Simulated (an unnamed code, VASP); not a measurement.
## TiB4 in VASP and in the unnamed code

```
Ti B
1.0
     3.00852    0.00000    0.00000
     0.00000    3.21160    0.00000
     0.00000    0.00000    5.11129
Ti B
1 4
Direct
  0.00000 0.50000 0.00000
  0.50000 0.00000 0.82615
  0.00000 0.00000 0.33706
  0.00000 0.00000 0.66294
  0.50000 0.00000 0.17385
```

Alike in both runs: task single point; functional PBE; k mesh 6 × 6 × 4; occupations gaussian, width 0.1 eV; collinear spin.

```csv
,VASP,unnamed code
version,VASP 6.6.1,unnamed code
potentials or method,"VASP PAW PBE potentials, release 64 (Ti_sv, B)","scalar-relativistic, plane waves, PAW"
plane-wave cutoff (eV),520,420
valence electrons in the cell,24,24
```

```csv
,VASP,unnamed code,unnamed code less VASP
gap on the k mesh at the Fermi level (eV),none,none,-
pressure (GPa),0.1,0.0,-0.07
"traceless stress, the component that is largest in VASP (GPa)",-0.10,-0.09,+0.010
rms of the force components (eV/Å),0.009,0.008,-0.0007
net moment per atom (μB),0.00,0.00,0.000
```

Atom by atom the forces differ by 0.003 eV/Å (rms over components). A gap of «none» marks a metal or a gap that the smearing closes. The unnamed code's warnings: seeded moment not kept.

Cost of the runs:

- unnamed code: 20 s of wall time on 1 thread of an Arm Neoverse N1, started by `dft run input.yaml --threads 1 --pin off --max-ram 2560MiB --backend cpu --events-out ev --progress --plain --runs-dir out`.

Each run was timed once on a shared host, so it is rough. A run may also have computed things that aren't shown. The unnamed code was a development build.
